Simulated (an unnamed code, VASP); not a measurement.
## Cu3Ni: VASP beside the unnamed code

INCAR

```
SYSTEM = Cu3Ni
  PREC = Accurate
  ENCUT = 520
  EDIFF = 1E-6
  ISMEAR = -1
  SIGMA = 0.05
  LREAL = .FALSE.
  LASPH = .TRUE.
  NELM = 150
  ALGO = Normal
  ISIF = 2
  LWAVE = .FALSE.
  LCHARG = .FALSE.
  ISPIN = 2
  MAGMOM = 0.6 0.6 0.6 1
  LORBIT = 11
  LMAXMIX = 4
  GGA = PS
  NBANDS = 34
```

File KPOINTS:

```
regular mesh
0
G
  12 12 4
  0 0 0
```

File POSCAR:

```
Cu3Ni
1.0
    1.3161551000     -2.0603607600      0.0000000000
    1.3161551000      2.0603607600      0.0000000000
    0.0000000000      0.0000000000      8.2458602500
Cu Ni
3 1
Direct
    0.5000000000      0.5000000000      0.2466912200
    0.0000000000      0.0000000000      0.5000000000
    0.5000000000      0.5000000000      0.7533087800
    0.0000000000      0.0000000000      0.0000000000
```

File input.yaml:

```yaml
crystal:
  lattice:
    - [1.3161551, -2.06036076, 0.0]
    - [1.3161551, 2.06036076, 0.0]
    - [0.0, 0.0, 8.24586025]
  atoms:
    - { symbol: Cu, position: [0.5, 0.5, 0.24669122], spin: 0.6 }
    - { symbol: Cu, position: [0.0, 0.0, 0.5], spin: 0.6 }
    - { symbol: Cu, position: [0.5, 0.5, 0.75330878], spin: 0.6 }
    - { symbol: Ni, position: [0.0, 0.0, 0.0], spin: 1.0 }
kpoints:
  mp_grid: { grid: [12, 12, 4] }
  band_path:
    path:
      - [0.0, 0.0, 0.0]
      - [0.3520158401, 0.3520158401, 0.0]
      - [0.0, 0.5, 0.0]
      - [0.0, 0.5, 0.5]
      - [0.3520158401, 0.3520158401, 0.5]
      - [0.0, 0.0, 0.5]
      - [0.0, 0.0, 0.0]
      - [-0.5, 0.5, 0.0]
    npoints: 12
scf:
  occupations: { method: fermi_dirac, width: 0.05 }
hamiltonian:
  xc: pbesol
  pseudopotentials: { kind: all_electron, lapw: { basis_error: 0.002 } }
magnetization:
  spin_polarized: true
output:
  forces: true
  stress: true
  eigenvalues: true
```

Alike in both runs: functional PBEsol; k mesh 12 × 12 × 4; occupations fermi-dirac, width 0.05 eV; collinear spin.

|  | VASP | unnamed code |
| --- | --- | --- |
| version | VASP 6.6.1 | unnamed code |
| potentials or method | VASP PAW PBE potentials, release 64 (Cu, Ni), cutoff 520 eV | all-electron LAPW, scalar-relativistic |
| task | single point | band structure |

VASP gave:

| Item | Value |
| --- | --- |
| gap on the k mesh at the Fermi level (eV) | none |
| pressure (GPa) | -1.0 |
| traceless stress, the component that is largest in VASP (GPa) | -0.91 |
| rms of the force components (eV/Å) | 0.003 |
| net moment per atom (μB) | 0.00 |

Task: Estimate the unnamed code's values.

Result: gap on the k mesh at the Fermi level (eV): none; pressure (GPa): -1.5; traceless stress, the component that is largest in VASP (GPa): -0.90; rms of the force components (eV/Å): 0.003; net moment per atom (μB): 0.00.

VASP's potentials were made for PBE, not for PBEsol. Atom by atom the forces differ by 0.006 eV/Å (rms over components). A gap of «none» marks a metal or a gap that the smearing closes. The unnamed code ran all-electron here, and VASP with PAW potentials.

Cost of the runs:

|  | VASP | unnamed code |
| --- | --- | --- |
| wall time | not given | 133 s |
| run on | 1 core | 4 threads |
| processor | AMD EPYC 9R45 (Zen 5) | AMD EPYC 7R43 (Zen 3) |
| launch command | `mpirun -np 1 vasp_std > vasp.out` | `dft run input.yaml --threads 4 --pin off --max-ram 12288MiB --backend cpu --events-out ev --progress --plain --runs-dir out` |

Each run was timed once on a shared host, so it is rough. A run may also have computed things that aren't shown. The unnamed code was a development build.
